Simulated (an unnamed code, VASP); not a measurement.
## PbS: VASP and the unnamed code over several settings

```
CELL_PARAMETERS angstrom
4.08970 0.00000 0.00000
-2.04485 3.54178 0.00000
0.00000 0.00000 3.78817
ATOMIC_POSITIONS crystal
Pb 0.00000 0.00000 0.00000
S 0.66667 0.33333 0.50000
```

Single points on this cell with VASP 6.6.1 and the unnamed code. Each row is one pair of runs. Alike in all rows: the unnamed code's potentials, cutoff: unnamed-code PAW, 420 eV.

```tsv
level	spin	k mesh	smearing	VASP's potentials, cutoff	gap on the k mesh at the Fermi level (eV), VASP	gap on the k mesh at the Fermi level (eV), the unnamed code	least direct gap on the mesh (eV), VASP	least direct gap on the mesh (eV), the unnamed code	pressure (GPa), VASP	pressure (GPa), the unnamed code
HF	off	4 × 4 × 4	fermi-dirac, width 0.05 eV	VASP PAW PBE potentials, release 64 (Pb_d, S), 520 eV	5.06	?	6.17	?	4.1	?
PBE	off	8 × 8 × 7	gaussian, width 0.013 eV	VASP PAW PBE potentials, release 64 (Pb_d, S), 500 eV	0.21	0.21	1.65	1.64	0.0	0.1
PBE	off	8 × 8 × 7	gaussian, width 0.024 eV	VASP PAW PBE potentials, release 64 (Pb_d, S), 500 eV	0.21	0.21	1.65	1.64	0.0	0.1
PBE0	non-collinear, zero start, SOC	4 × 4 × 3	fermi-dirac, width 0.05 eV	VASP PAW PBE potentials, release 64 (Pb_d, S), 520 eV	-	-	-	-	-2.1	-1.9
```

Fill in what the unnamed code gave in row 1.

gap on the k mesh at the Fermi level (eV): 4.91; least direct gap on the mesh (eV): 6.00; pressure (GPa): 4.7.

The k mesh is coarse in some rows, so the values compare programs but aren't converged. Noted on the unnamed code's runs: odd divisions of the mesh miss points on the zone boundary, where band edges often lie, so the gap on the mesh can be too wide.

Wall times: PBE single point in the unnamed code (2 runs), 2.1 to 2.2 s each on 2 threads. Between them, the runs used 1 to 2 threads of various AMD EPYC, Arm Neoverse and Intel Xeon processors, plus one NVIDIA H100 GPU for 2 of the runs. Each time covers all that its run computed. The hosts were shared, and the unnamed code was a development build.
